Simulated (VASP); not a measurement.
Wanted: the native input for a VASP 6.6.1 run.

| Property | Result |
| --- | --- |
| Task | single point |
| Functional | LDA |
| Potentials or basis | VASP PAW LDA potentials, release 64 (Al, N) |
| Cutoff | 600 eV |
| k mesh | 6 × 6 × 4 |
| Occupations | gaussian, width 0.1 eV |
| Spin | no spin polarisation |
| Dipole correction | no |
| Further INCAR settings | ALGO = Normal; EDIFF = 1e-06; NBANDS = 16 |

The structure of AlN lies in POSCAR:

```
AlN
1.0
    3.1130000000      0.0000000000      0.0000000000
   -1.5565000000      2.6959370820      0.0000000000
    0.0000000000      0.0000000000      4.9810000000
Al N
2 2
Direct
    0.3333333333      0.6666666667      0.0000000000
    0.6666666667      0.3333333333      0.5000000000
    0.3333333333      0.6666666667      0.3800000000
    0.6666666667      0.3333333333      0.8800000000
```

One way to write it, as run:

INCAR

```
SYSTEM = AlN
  ALGO = Normal
  EDIFF = 1E-6
  ENCUT = 600
  GGA_COMPAT = .False.
  ISIF = 2
  ISMEAR = 0
  LASPH = .True.
  LCHARG = .True.
  LELF = .True.
  LREAL = .False.
  LVHAR = .True.
  LWAVE = .False.
  NBANDS = 16
  NELM = 120
  PREC = Accurate
  SIGMA = 0.1
```

KPOINTS

```
k-points
0
Gamma
  6 6 4
  0 0 0
```

Potentials or basis: VASP PAW LDA potentials, release 64 (Al, N).

The run is started by

```bash
$ cat potpaw_LDA.64/Al/POTCAR potpaw_LDA.64/N/POTCAR > POTCAR
$ mpirun -np 1 vasp_std > vasp.out
```

Results of the run:

- Pressure: -4.2 GPa
- Largest force: 0.121 eV/Å
- Band gap on the k mesh: 4.25 eV

Caveat: the cell stands under tension.

Wall time 28 s on 1 thread of Intel(R) Xeon(R) Processor (Emerald Rapids) (shared host), peak memory 0.15 GiB.
